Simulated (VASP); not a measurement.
A run of VASP 6.6.1:

INCAR

```
PREC     = Accurate       # precision mode
ENCUT    = 500            # plane-wave cutoff, eV
EDIFF    = 1E-6           # SCF threshold, eV
ISMEAR   = 0              # smearing method
SIGMA    = 0.15           # smearing width, eV
LREAL    = F              # projectors in reciprocal space
LASPH    = T              # aspherical terms in the spheres
NELM     = 120            # most SCF steps
ALGO     = Normal         # electronic algorithm
ISIF     = 2              # what is computed and relaxed
LWAVE    = F              # write WAVECAR
LCHARG   = T              # write CHGCAR
GGA      = PS             # functional
LELF     = T              # ELF
LVHAR    = T            
NBANDS   = 11             # bands
GGA_COMPAT= F
```

Contents of KPOINTS:

```
Automatic mesh
0
Gamma
  22 22 22
```

POSCAR

```
Pt
1.0
   -1.6079833000      1.6079833000      1.5604567000
    1.6079833000     -1.6079833000      1.5604567000
    1.6079833000      1.6079833000     -1.5604567000
Pt
1
Direct
    0.0000000000      0.0000000000      0.0000000000
```

Potentials or basis: VASP PAW PBE potentials, release 64 (Pt).

Command:

```console
$ cat potpaw_PBE.64/Pt/POTCAR > POTCAR
$ mpirun -np 1 vasp_std > vasp.out
```

Hardware: 1 thread of Intel Xeon 8481C (shared host).

**Question.** How long does it take, and how much memory?

**Answer.** Run time: 52 s on 1 thread of Intel Xeon 8481C, with other jobs on the host, peak memory 0.25 GiB. Counts: scf iterations 11, k points 834.
